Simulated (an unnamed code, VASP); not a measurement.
# GeP5 in VASP and in the unnamed code

```xyz
6
Lattice="-2.9578 2.9578 4.0455 2.9578 -2.9578 4.0455 2.9578 2.9578 -4.0455" Properties=species:S:1:pos:R:3 pbc="T T T"
Ge    0.0000    0.0000    0.0000
P     2.9578    0.0000    3.0770
P     0.0000    2.9578    3.0770
P     0.0000    2.9578    0.9686
P     2.9578    0.0000    0.9686
P     0.0000    0.0000    4.0455
```

Alike in both runs: task relaxation of cell and atoms; functional PBE; k mesh 4 × 4 × 4; occupations gaussian, width 0.1 eV; no spin polarisation.

```csv
,VASP,unnamed code
version,VASP 6.6.1,unnamed code
potentials or method,"VASP PAW PBE potentials, release 64 (Ge_d, P), cutoff 600 eV","scalar-relativistic, plane waves, PAW"
valence electrons in the cell,39,39
```

|  | VASP | unnamed code | unnamed code less VASP |
| --- | --- | --- | --- |
| gap on the k mesh at the Fermi level, each at its own relaxed structure (eV) | none | none | - |
| relaxed volume (Å³/atom) | 18.08 | 18.46 | +0.384 |
| relaxed cell length with the largest relative difference (Å) | 5.916 | 5.769 | -0.1472 |

A gap of «none» marks a metal or a gap that the smearing closes.

The k mesh is coarse, so the values compare programs but aren't converged. Noted on VASP's run: the volume moved by over 15 %.

Run times:

|  | VASP | unnamed code |
| --- | --- | --- |
| wall time | not given | 71 s |
| run on | 1 core | 1 thread |
| processor | Intel Xeon 6975P-C (Granite Rapids) | Intel Xeon at 2.5 GHz (Skylake/Cascade Lake) |
| launch command | `mpirun -np 1 vasp_std > vasp.out` | `dft run input.yaml --threads 1 --pin off --max-ram 2560MiB --backend cpu --events-out ev --progress --plain --runs-dir out` |

Each time is that of a single run on a shared host, so it is rough. The unnamed code's time covers its whole relaxation, of 8 steps. The unnamed code was a development build. These times show the scale of the cost.
